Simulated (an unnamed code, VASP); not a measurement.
# InAs in VASP and in the unnamed code

```
CELL_PARAMETERS angstrom
0.00000 2.95955 3.25551
2.95955 0.00000 3.25551
2.95955 2.95955 0.00000
ATOMIC_POSITIONS crystal
In 0.00000 0.00000 0.00000
As 0.75000 0.75000 0.75000
```

Alike in both runs: task single point; functional r2SCAN; k mesh 10 × 10 × 10; occupations gaussian, width 0.03 eV; no spin polarisation.

|  | VASP | unnamed code |
| --- | --- | --- |
| version | VASP 6.6.1 | unnamed code |
| potentials or method | VASP PAW PBE potentials, release 64 (In_d, As) | scalar-relativistic, plane waves, PAW |
| plane-wave cutoff (eV) | 520 | 500 |
| valence electrons in the cell | 18 | 28 |

|  | VASP | unnamed code | unnamed code less VASP |
| --- | --- | --- | --- |
| gap on the k mesh at the Fermi level (eV) | none | none | - |
| pressure (GPa) | -0.2 | -0.2 | +0.01 |
| traceless stress, the component that is largest in VASP (GPa) | -2.86 | -2.86 | +0.006 |

VASP's potentials were made for PBE, not for r2SCAN. A gap of «none» marks a metal or a gap that the smearing closes. VASP's potentials hold 18 valence electrons a cell and the unnamed code's 28, so a difference there can come from the potentials and not from the codes.

Run times:

- unnamed code: 40 s of wall time on 1 thread of an Intel Xeon at 2.5 GHz (Skylake/Cascade Lake), started by `dft run input.yaml --threads 1 --pin off --max-ram 2560MiB --backend cpu --events-out ev --progress --plain --runs-dir out`.

Each time is that of a single run on a host shared with other jobs, which can slow it. A time includes anything else that the run computed. The unnamed code was a development build.
